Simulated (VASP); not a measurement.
Here is a VASP 6.6.1 calculation.

The input INCAR:

```
PREC     = Accurate       # precision mode
ENCUT    = 520            # plane-wave cutoff, eV
EDIFF    = 1E-6           # SCF threshold, eV
ISMEAR   = 0              # smearing method
SIGMA    = 0.15           # smearing width, eV
LREAL    = False          # projectors in reciprocal space
LASPH    = True           # aspherical terms in the spheres
NELM     = 100            # most SCF steps
ALGO     = Normal         # electronic algorithm
ISIF     = 2              # what is computed and relaxed
LWAVE    = False          # write WAVECAR
LCHARG   = False          # write CHGCAR
GGA      = PS             # functional
NBANDS   = 28             # bands
```

Contents of KPOINTS:

```
Automatic mesh
0
Gamma
  18 18 8
```

POSCAR

```
V2N3
1.0
    2.7797869938      0.0000000000      0.0000000000
   -1.3898934969      2.4073661537      0.0000000000
    0.0000000000      0.0000000000      6.1963538749
V N
2 3
Direct
    0.6666666667      0.3333333333      0.3021155180
    0.3333333333      0.6666666667      0.6978844820
    0.0000000000      0.0000000000      0.5020173154
    0.0000000000      0.0000000000      0.1094572269
    0.0000000000      0.0000000000      0.8945774039
```

Potentials or basis: VASP PAW PBE potentials, release 64 (V_sv, N).

Run with:

```console
$ cat potpaw_PBE.64/V_sv/POTCAR potpaw_PBE.64/N/POTCAR > POTCAR
$ mpirun -np 1 vasp_std > vasp.out
```

**Question.** Predict the pressure.

**Answer.** 0.9 GPa.

**Question.** Estimate the largest force.

**Answer.** 0.378 eV/Å.

Forces on the atoms (eV/Å):
```
V    0.000  0.000  0.327
V    0.000  0.000  0.378
N    0.000  0.000 -0.201
N    0.000  0.000 -0.175
N    0.000  0.000 -0.328
```

Caveat: the cell differs from its parent crystal (all N atoms moved +0.013 Å, as atom 3 along Cartesian [0 0 1]); the PAW data sets were made with another functional, which shifts forces and pressure a little; the run has no spin polarisation.

Run time: the PBEsol single point behind this (5 atoms in its input) took 2 min on one MPI rank of Intel Xeon 6975P-C (Granite Rapids). The host was shared, so the time is rough.
